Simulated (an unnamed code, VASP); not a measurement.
BeTe: VASP beside the unnamed code

File INCAR:

```
PREC     = Accurate       # precision mode
ENCUT    = 520            # plane-wave cutoff, eV
EDIFF    = 1E-6           # SCF threshold, eV
ISMEAR   = -1             # smearing method
SIGMA    = 0.02           # smearing width, eV
LREAL    = F              # projectors in reciprocal space
LASPH    = T              # aspherical terms in the spheres
NELM     = 60             # most SCF steps
ALGO     = Normal         # electronic algorithm
ISIF     = 2              # what is computed and relaxed
LWAVE    = F              # write WAVECAR
LCHARG   = F              # write CHGCAR
GGA      = PE             # functional
NBANDS   = 11             # bands
```

File KPOINTS:

```
Automatic mesh
0
Gamma
  8 8 8
```

POSCAR

```
BeTe
1.0
    0.0000000000      2.8286236282      2.8286236282
    2.8286236282      0.0000000000      2.8286236282
    2.8286236282      2.8286236282      0.0000000000
Be Te
1 1
Direct
    0.0000000000      0.0000000000      0.0000000000
    0.2500000000      0.2500000000      0.2500000000
```

Input for the unnamed code:

```yaml
crystal:
  lattice:
    - [0.0, 2.8286236282, 2.8286236282]
    - [2.8286236282, 0.0, 2.8286236282]
    - [2.8286236282, 2.8286236282, 0.0]
  atoms:
    - { symbol: Be, position: [0.0, 0.0, 0.0] }
    - { symbol: Te, position: [0.25, 0.25, 0.25] }
kpoints:
  mp_grid: { grid: [8, 8, 8] }
  band_path:
    path:
      - [[0.0, 0.0, 0.0], [-0.5, -0.5, -1.477115946212e-33], [-0.375, -0.375, 0.25]]
      - [[-0.375, -4.769705469816e-18, 0.375], [0.0, 0.0, 0.0], [-3.179803646544e-18, -3.179803646544e-18, 0.5], [-0.5, -0.25, 0.25], [-0.5, -0.5, -1.477115946212e-33]]
    npoints: 10
hamiltonian:
  xc: pbe
scf:
  occupations: { method: fermi_dirac, width: 0.02 }
  n_extra_bands: 4
output:
  forces: true
  stress: true
  eigenvalues: true
```

Alike in both runs: task single point; functional PBE; k mesh 8 × 8 × 8; occupations fermi-dirac, width 0.02 eV; no spin polarisation.

|  | VASP | unnamed code |
| --- | --- | --- |
| version | VASP 6.6.1 | unnamed code |
| potentials or method | VASP PAW PBE potentials, release 64 (Be, Te) | plane waves, PAW |
| plane-wave cutoff (eV) | 520 | 420 |
| valence electrons in the cell | 8 | 18 |

|  | VASP | unnamed code | unnamed code less VASP |
| --- | --- | --- | --- |
| gap on the k mesh at the Fermi level (eV) | 2.01 | 2.02 | +0.014 |
| pressure (GPa) | 0.3 | 0.2 | -0.14 |

VASP's potentials hold 8 valence electrons a cell and the unnamed code's 18, so a difference there can come from the potentials and not from the codes.

Spin-orbit coupling is off throughout.

Run times:

- unnamed code: 2 s of wall time on 2 threads of an Arm Neoverse V2, started by `dft run input.yaml --threads 2 --pin off --max-ram 2211MiB --backend cpu --events-out ev --progress --plain --runs-dir out`.

Each time is that of a single run on a shared host, so it is rough. A time includes anything else that the run computed. The unnamed code was a development build.
